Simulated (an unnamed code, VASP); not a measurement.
# Two plane-wave programs on Al3Ni5

```
CELL_PARAMETERS angstrom
3.29333 -3.69194 0.00000
3.29333 3.69194 0.00000
0.00000 0.00000 3.72035
ATOMIC_POSITIONS crystal
Al 0.50317 0.49916 0.02173
Al 0.78762 0.20113 0.50795
Al 0.21070 0.78342 0.51088
Ni 0.99667 0.00401 0.99813
Ni 0.00083 0.49843 0.00728
Ni 0.49972 0.00047 0.97763
Ni 0.26142 0.27640 0.50400
Ni 0.73987 0.73697 0.47240
```

Change from the starting cell: all atoms moved at random (sigma 0.06 Å a component).

Alike in both runs: task single point; functional PBEsol; k mesh 8 × 8 × 10; occupations gaussian, width 0.15 eV; no spin polarisation.

|  | VASP | unnamed code |
| --- | --- | --- |
| version | VASP 6.6.1 | unnamed code |
| potentials or method | VASP PAW PBE potentials, release 64 (Al, Ni) | scalar-relativistic, plane waves, PAW |
| plane-wave cutoff (eV) | 520 | 420 |
| valence electrons in the cell | 59 | 99 |

```csv
,VASP,unnamed code,unnamed code less VASP
gap on the k mesh at the Fermi level (eV),none,none,-
pressure (GPa),2.5,2.3,-0.18
"traceless stress, the component that is largest in VASP (GPa)",1.32,1.45,+0.129
rms of the force components (eV/Å),0.616,0.617,+0.0008
```

VASP's potentials were made for PBE, not for PBEsol. Atom by atom the forces differ by 0.003 eV/Å (rms over components). A gap of «none» marks a metal or a gap that the smearing closes. VASP's potentials hold 59 valence electrons a cell and the unnamed code's 99, so a difference there can come from the potentials and not from the codes.

Run times:

|  | VASP | unnamed code |
| --- | --- | --- |
| wall time | not given | 58 s |
| run on | 1 core | 2 threads |
| processor | Intel Xeon 8259CL | Intel Xeon Platinum 8488C (Sapphire Rapids) |
| launch command | `mpirun -np 1 vasp_std > vasp.out` | `dft run input.yaml --threads 2 --pin off --max-ram 5120MiB --backend cpu --events-out ev --progress --plain --runs-dir out` |

Each run was timed once on a shared host, so it is rough. A run may also have computed things that aren't shown. The unnamed code was a development build. These times show the scale of the cost.
